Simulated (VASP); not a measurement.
# Li2S (Fm-3m) in VASP: a series of runs

Li2S is run at these levels: PBEsol; tasks: single point.

Program: VASP 6.6.1. These are calculated values, not measurements. Logs are shortened: lines on timing, memory, paths and dates and some standing lists are left out, and cuts for length are marked.

## 1. The cell of the first run

The structure is cubic, space group Fm-3m (No. 225). Conventional cell: a = 5.651 Å, b = 5.651 Å, c = 5.651 Å, α = 90.00°, β = 90.00°, γ = 90.00°. S (site symmetry m-3m) has 8 Li at 2.45 Å within 3.2 Å. Li (site symmetry -43m) has 4 S at 2.45 Å and 6 Li at 2.83 Å within 3.2 Å.

## 2. Single point, PBEsol (15.04 Å³/atom)

File INCAR:

```
SYSTEM = Li2S
PREC     = Accurate       ! precision mode
ENCUT    = 750            ! plane-wave cutoff, eV
EDIFF    = 1E-6           ! SCF threshold, eV
ISMEAR   = -1             ! smearing method
SIGMA    = 0.05           ! smearing width, eV
LREAL    = .False.        ! projectors in reciprocal space
LASPH    = .True.         ! aspherical terms in the spheres
NELM     = 120            ! most SCF steps
ALGO     = Normal         ! electronic algorithm
ISIF     = 2              ! what is computed and relaxed
LWAVE    = .False.        ! write WAVECAR
LCHARG   = .True.         ! write CHGCAR
GGA      = PS             ! functional
LELF     = .True.         ! ELF
LVHAR    = .True.       
NBANDS   = 13             ! bands
GGA_COMPAT= .False.
```

File KPOINTS:

```
Automatic mesh
0
Gamma
  8 8 8
  0 0 0
```

File POSCAR:

```
Li2S
1.0
    0.0000000000      2.8254088207      2.8254088207
    2.8254088207      0.0000000000      2.8254088207
    2.8254088207      2.8254088207      0.0000000000
S Li
1 2
Direct
    0.0000000000      0.0000000000      0.0000000000
    0.7500000000      0.7500000000      0.7500000000
    0.2500000000      0.2500000000      0.2500000000
```

Potentials or basis: VASP PAW PBE potentials, release 64 (S, Li_sv).

Started as:

```
cat potpaw_PBE.64/S/POTCAR potpaw_PBE.64/Li_sv/POTCAR > POTCAR
mpirun -np 1 vasp_std > vasp.out
```

OUTCAR:

```text
SYSTEM = Li2S
   PREC = Accurate
   ENCUT = 750
   EDIFF = 1E-6
   ISMEAR = -1
   LREAL = .False.
   LASPH = .True.
   NELM = 120
   ISIF = 2
   GGA = PS

 ion  position               nearest neighbor table
   1  0.000  0.000  0.000-   2 2.45   2 2.45   2 2.45   2 2.45   3 2.45   3 2.45   3 2.45   3 2.45

   2  0.750  0.750  0.750-   1 2.45   1 2.45   1 2.45   1 2.45
   3  0.250  0.250  0.250-   1 2.45   1 2.45   1 2.45   1 2.45

  LATTYP: Found a face centered cubic cell.
 ALAT       =     5.6508176414

  Lattice vectors:

 A1 = (   0.0000000000,   2.8254088207,   2.8254088207)
 A2 = (   2.8254088207,   0.0000000000,   2.8254088207)
 A3 = (   2.8254088207,   2.8254088207,   0.0000000000)

Analysis of symmetry for initial positions (statically):
=====================================================================
 Subroutine PRICEL returns:
 Original cell was already a primitive cell.

 Routine SETGRP: Setting up the symmetry group for a
 face centered cubic supercell.

 Subroutine GETGRP returns: Found 48 space group operations
 (whereof 48 operations were pure point group operations)
 out of a pool of 48 trial point group operations.

The static configuration has the point symmetry O_h .

Analysis of symmetry for dynamics (positions and initial velocities):
=====================================================================
 Subroutine PRICEL returns:
 Original cell was already a primitive cell.

 Routine SETGRP: Setting up the symmetry group for a
 face centered cubic supercell.

 Subroutine GETGRP returns: Found 48 space group operations
 (whereof 48 operations were pure point group operations)
 out of a pool of 48 trial point group operations.

The dynamic configuration has the point symmetry O_h .

 Subroutine INISYM returns: Found 48 space group operations
 (whereof 48 operations are pure point group operations),
 and found     1 'primitive' translations

----------------------------------------------------------------------------------------

                                     Primitive cell

  volume of cell :      45.1101

  direct lattice vectors                    reciprocal lattice vectors
     0.000000000  2.825408821  2.825408821    -0.176965541  0.176965541  0.176965541
     2.825408821  0.000000000  2.825408821     0.176965541 -0.176965541  0.176965541
     2.825408821  2.825408821  0.000000000     0.176965541  0.176965541 -0.176965541

  length of vectors
     3.995731473  3.995731473  3.995731473     0.306513308  0.306513308  0.306513308

  position of ions in fractional coordinates (direct lattice)
     0.000000000  0.000000000  0.000000000
     0.750000000  0.750000000  0.750000000
     0.250000000  0.250000000  0.250000000

  ion indices of the primitive-cell ions
   primitive index   ion index
                 1           1
                 2           2
                 3           3

----------------------------------------------------------------------------------------

 KPOINTS: Automatic mesh

Automatic generation of k-mesh.
 Grid dimensions read from file:
 generate k-points for:    8    8    8

 Generating k-lattice:

  Cartesian coordinates                     Fractional coordinates (reciprocal lattice)
    -0.022120693  0.022120693  0.022120693     0.125000000  0.000000000  0.000000000
     0.022120693 -0.022120693  0.022120693     0.000000000  0.125000000  0.000000000
     0.022120693  0.022120693 -0.022120693     0.000000000  0.000000000  0.125000000

  Length of vectors
     0.038314163  0.038314163  0.038314163

  Shift w.r.t. Gamma in fractional coordinates (k-lattice)
     0.000000000  0.000000000  0.000000000

 Subroutine IBZKPT returns following result:
 ===========================================

 Found     29 irreducible k-points:

 Following reciprocal coordinates:
            Coordinates               Weight
  0.000000  0.000000  0.000000      1.000000
  0.125000  0.000000  0.000000      8.000000
  0.250000  0.000000  0.000000      8.000000
  0.375000  0.000000  0.000000      8.000000
  0.500000  0.000000  0.000000      4.000000
  0.125000  0.125000  0.000000      6.000000
[... 16 lines left out ...]
  0.500000  0.250000  0.125000     48.000000
 -0.375000  0.250000  0.125000     24.000000
 [... further k-points ...]
   k-points           NKPTS =     29   k-points in BZ     NKDIM =     29   number of bands    NBANDS=     13
   number of dos      NEDOS =    301   number of ions     NIONS =      3
   total plane-waves  NPLWV =  46656
   dimension x,y,z NGX =    36 NGY =   36 NGZ =   36
   dimension x,y,z NGXF=    72 NGYF=   72 NGZF=   72
   ions per type =               1   2
   NGX,Y,Z   is equivalent  to a cutoff of  14.98, 14.98, 14.98 a.u.
   NGXF,Y,Z  is equivalent  to a cutoff of  29.96, 29.96, 29.96 a.u.
 SYSTEM =  Li2S
   PREC   = accura    normal or accurate (medium, high low for compatibility)
   ISTART =      0    job   : 0-new  1-cont  2-samecut
   ICHARG =      2    charge: 1-file 2-atom 10-const
   ISPIN  =      1    spin polarized calculation?
   LNONCOLLINEAR =      F non collinear calculations
   LSORBIT =      F    spin-orbit coupling
   LASPH  =      T    aspherical Exc in radial PAW
   ENCUT  =  750.0 eV  55.12 Ry    7.42 a.u.   8.92  8.92  8.92*2*pi/ulx,y,z
   NELM   =    120;   NELMIN=  2; NELMDL= -5     # of ELM steps
   EDIFF  = 0.1E-05   stopping-criterion for ELM
   LREAL  =      F    real-space projection
   EDIFFG = 0.1E-04   stopping-criterion for IOM
   NSW    =      0    number of steps for IOM
   IBRION =     -1    ionic relax: 0-MD 1-quasi-New 2-CG
   NFREE  =      0    steps in history (QN), initial steepest desc. (CG)
   ISIF   =      2    stress and relaxation
   ISYM   =      2    0-nonsym 1-usesym 2-fastsym
   POTIM  = 0.5000    time-step for ionic-motion
   TEBEG  =    0.0;   TEEND  =   0.0 temperature during run
   PSTRESS=    0.0 pullay stress
   NELECT =      12.0000    total number of electrons
   NUPDOWN=      -1.0000    fix difference up-down
   EMIN   =  10.00;   EMAX   =-10.00  energy-range for DOS
   EFERMI =   0.00;   METHOD = LEGACY
   ISMEAR =    -1;   SIGMA  =   0.05  broadening in eV -4-tet -1-fermi 0-gaus
   EFERMI_NEDOS =   21; number of points for ismear=-14 and -15
   IALGO  =     38    algorithm
   IMIX   =      4    mixing-type and parameters
     AMIX     =   0.40;   BMIX     =  1.00
     AMIX_MAG =   1.60;   BMIX_MAG =  1.00
  volume/ion in A,a.u.               =      15.04       101.47
  Fermi-wavevector in a.u.,A,eV,Ry     =   1.052876  1.989647 15.082713  1.108548
  Thomas-Fermi vector in A             =   2.187976
   LORBIT       =      0    0 simple, 1 ext, 2 COOP (PROOUT), +10 PAW based schemes
   GGA     = PS    functional components
   LHFCALC =     F    Hartree Fock is set to
   AEXX    =    0.0000 exact exchange contribution
   IVDW    =     0    specifies the selected vdW correction
   LEPSILON=     F    determine dielectric tensor
   LRPA    =     F    only Hartree local field effects (RPA)
 non-spin polarized calculation
  energy-cutoff  :      750.00
  volume of cell :       45.11
 maximum number of plane-waves:      2129
   NGX = 17   NGY = 17   NGZ = 17

 number of electron      11.9999996 magnetization

 Free energy of the ion-electron system (eV)
  ---------------------------------------------------
  ext. energy  EPLUGINS =         0.00000000
  ---------------------------------------------------
  free energy    TOTEN  =       -12.37680816 eV

  energy without entropy =      -12.37680816  energy(sigma->0) =      -12.37680816

 E-fermi :   2.5610     XC(G=0):  -8.7347

 val. band max:        1.5672036195   @ k =   0.0000   0.0000   0.0000
 cond. band min:       4.7696779650   @ k =   0.5000   0.5000   0.0000
 fundamental gap:      3.2024743455
 Fermi energy:         2.5609613912

 k-point     1 :       0.0000    0.0000    0.0000
  band No.  band energies     occupation
      1     -41.8792      2.00000
      2     -41.8289      2.00000
      3      -9.5207      2.00000
      4       1.5672      2.00000
      5       1.5672      2.00000
      6       1.5672      2.00000
      7       5.7940      0.00000
      8       7.7264      0.00000
      9       7.7264      0.00000
     10       7.7264      0.00000
     11      12.7660      0.00000
     12      12.7660      0.00000
     13      13.9614      0.00000

 k-point     2 :       0.1250    0.0000    0.0000
  band No.  band energies     occupation
      1     -41.8772      2.00000
      2     -41.8307      2.00000
      3      -9.4610      2.00000
      4       0.9376      2.00000
      5       1.4742      2.00000
      6       1.4742      2.00000
      7       6.2351      0.00000
      8       7.9690      0.00000
      9       7.9690      0.00000
     10       8.1010      0.00000
     11      11.7590      0.00000
     12      11.7590      0.00000
     13      14.1185      0.00000

 k-point     3 :       0.2500    0.0000    0.0000
  band No.  band energies     occupation
      1     -41.8713      2.00000
      2     -41.8357      2.00000
      3      -9.3071      2.00000
      4      -0.2032      2.00000
      5       1.2741      2.00000
      6       1.2741      2.00000
      7       6.9118      0.00000
      8       8.2955      0.00000
      9       8.2955      0.00000
     10       8.9747      0.00000
     11      11.3902      0.00000
     12      11.3902      0.00000
     13      14.5981      0.00000
[... 305 lines left out ...]
 k-point    23 :       0.5000    0.2500    0.1250
  band No.  band energies     occupation
      1     -41.8607      2.00000
      2     -41.8452      2.00000
      3      -9.0509      2.00000
      4      -0.8908      2.00000
      5       0.2848      2.00000
      6       0.7696      2.00000
      7       7.1989      0.00000
      8       8.3169      0.00000
      9       9.5615      0.00000
     10      10.0021      0.00000
     11      11.5838      0.00000
     12      14.0176      0.00000
     13      15.4640      0.00000

 k-point    24 :      -0.3750    0.2500    0.1250
  band No.  band energies     occupation
      1     -41.8529      2.00000
      2     -41.8528      2.00000
      3      -8.9893      2.00000
      4      -1.1343      2.00000
      5       0.2666      2.00000
      6       0.6139      2.00000
      7       7.3249      0.00000
      8       8.1888      0.00000
      9       9.9256      0.00000
     10      10.5783      0.00000
     11      11.9469      0.00000
     12      13.2703      0.00000
     13      15.0748      0.00000

 [... further k-points ...]
[... 5 lines left out ...]
  --------------------------------------------------------------------------------------
  -------------------------------------------------------------------------------------
  Total        0.0119297      0.0119297      0.0119297      0.0000000      0.0000000     -0.0000000
  in kB        0.4237063      0.4237063      0.4237063      0.0000000      0.0000000     -0.0000000
  external PRESSURE =       0.4237063 kB  Pullay stress =       0.0000000 kB

 VOLUME and BASIS-vectors are now :
 -----------------------------------------------------------------------------
  energy-cutoff  :      750.00
  volume of cell :       45.11
      direct lattice vectors                 reciprocal lattice vectors
     0.000000000  2.825408821  2.825408821    -0.176965541  0.176965541  0.176965541
     2.825408821  0.000000000  2.825408821     0.176965541 -0.176965541  0.176965541
     2.825408821  2.825408821  0.000000000     0.176965541  0.176965541 -0.176965541

 POSITION                                       TOTAL-FORCE (eV/Angst)
 -----------------------------------------------------------------------------------
      0.00000      0.00000      0.00000        -0.000000      0.000000      0.000000
      4.23811      4.23811      4.23811        -0.000000     -0.000000     -0.000000
      1.41270      1.41270      1.41270         0.000000      0.000000      0.000000
 -----------------------------------------------------------------------------------
    total drift:                                0.000000      0.000000      0.000000

  FREE ENERGIE OF THE ION-ELECTRON SYSTEM (eV)
  ---------------------------------------------------
  free  energy   TOTEN  =       -12.3768081577 eV

  energy  without entropy=      -12.3768081576  energy(sigma->0) =      -12.37680816
```

It took 45 s on 1 thread of AMD EPYC 7R13, shared host; peak memory 0.17 GiB.

What came out:

- Free energy: -12.3768 eV
- Pressure: 0.0 GPa
- Band gap on the k mesh: 3.20 eV (least direct gap 4.23 eV)

Levels at points of the mesh, in eV from the valence-band top:
```
           k point  band 2  band 3  band 4  band 5  band 6  band 7  band 8  band 9  band 10  band 11
(0.00, 0.00, 0.00)  -43.40  -11.09    0.00    0.00    0.00    4.23    6.16    6.16     6.16    11.20
(0.50, 0.00, 0.00)  -43.42  -10.63   -3.01   -0.53   -0.53    6.11    6.49    6.49     8.36    12.86
(0.50, 0.50, 0.00)  -43.41  -10.50   -2.25   -1.49   -1.49    3.20    7.09   11.15    11.15    12.26
```

Caveat: the PAW data sets were made with another functional, which shifts forces and pressure a little. A k mesh can miss the band edges.

## 3. Single point, PBEsol (15.65 Å³/atom)

This run uses another cell than the first one, of 15.65 Å³/atom.

File INCAR:

```
  ALGO = Normal
  EDIFF = 1E-6
  ENCUT = 750
  GGA = PS
  GGA_COMPAT = F
  ISIF = 2
  ISMEAR = -1
  LASPH = T
  LCHARG = F
  LREAL = F
  LWAVE = F
  NBANDS = 13
  NELM = 120
  PREC = Accurate
  SIGMA = 0.05
```

File KPOINTS:

```
k-points
0
Gamma
  8 8 8
```

File POSCAR:

```
Li2S
1.0
    0.0000000000      2.8633382973      2.8633382973
    2.8633382973      0.0000000000      2.8633382973
    2.8633382973      2.8633382973      0.0000000000
S Li
1 2
Direct
    0.0000000000      0.0000000000      0.0000000000
    0.7500000000      0.7500000000      0.7500000000
    0.2500000000      0.2500000000      0.2500000000
```

Potentials or basis: VASP PAW PBE potentials, release 64 (S, Li_sv).

Started as:

```
cat potpaw_PBE.64/S/POTCAR potpaw_PBE.64/Li_sv/POTCAR > POTCAR
mpirun -np 1 vasp_std > vasp.out
```

It took 36 s on 1 thread of AMD EPYC 7R13, shared host; peak memory 0.17 GiB.

The run converged. Its results:

```yaml
Free_energy: -12.3694 eV
Pressure: -1.6 GPa
Band_gap_on_the_k_mesh: 3.23 eV (least direct gap 4.03 eV)
```

Levels at points of the mesh, in eV from the valence-band top:
```csv
k point,band 2,band 3,band 4,band 5,band 6,band 7,band 8,band 9,band 10,band 11
"(0.00, 0.00, 0.00)",-43.47,-10.98,0.00,0.00,0.00,4.03,6.14,6.14,6.14,11.09
"(0.50, 0.00, 0.00)",-43.50,-10.55,-2.88,-0.50,-0.50,5.93,6.47,6.47,8.16,12.58
"(0.50, 0.50, 0.00)",-43.49,-10.43,-2.17,-1.41,-1.41,3.23,6.98,10.86,10.86,11.83
```

Caveat: the PAW data sets were made with another functional, which shifts forces and pressure a little. A k mesh can miss the band edges.
